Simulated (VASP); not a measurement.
Runs of VASP 6.6.1 on TaN. The structure is that of space group Pm-3m (No. 221), or close to it. The cells are those of the table. 

```tsv
task	cell	gap on the mesh (eV)	pressure (GPa)
relaxation of cell and atoms	relaxed from a = 2.680 Å, 2 atoms	none	-0.1
single point	a = 2.698 Å, 2 atoms	none	(a)
relaxation of cell and atoms	relaxed to 10 GPa from a = 2.680 Å, 2 atoms	none	10.0
single point	a = 2.676 Å, 2 atoms	none	21.2
relaxation of cell and atoms	relaxed to 20 GPa from a = 2.680 Å, 2 atoms	none	20.0
```

Alike in all rows: level PBEsol; potentials or basis VASP PAW PBE potentials, release 64 (Ta_pv, N); no spin polarisation; k mesh 9 × 9 × 9; cutoff (eV) 600; smearing fermi-dirac 0.05 eV.

Q: Fill in the values left out.

A: (a) 11.1.

Caveats: the PAW data sets were made with another functional, which shifts forces and pressure a little; spin-orbit coupling is left out, which moves the levels of the heavy elements; the cell stands under pressure (at least some runs); the cell is relaxed towards a set pressure, so the run minimises the enthalpy, not the energy (at least some runs).

A k mesh can miss the band edges, and the runs leave out spin-orbit coupling on Ta.

A gap of «none» marks levels without a gap at the run's occupations.

Wall times with 2 atoms in the input: PBEsol single point (2 runs), 7.7 to 9.8 s each; PBEsol cell relaxation (3 runs), 25 to 40 s each. They ran on one MPI rank of various AMD EPYC and Intel Xeon processors. Launch command: `mpirun -np 1 vasp_std > vasp.out`. This isn't a like-for-like benchmark. The hosts were shared, so the times are rough.
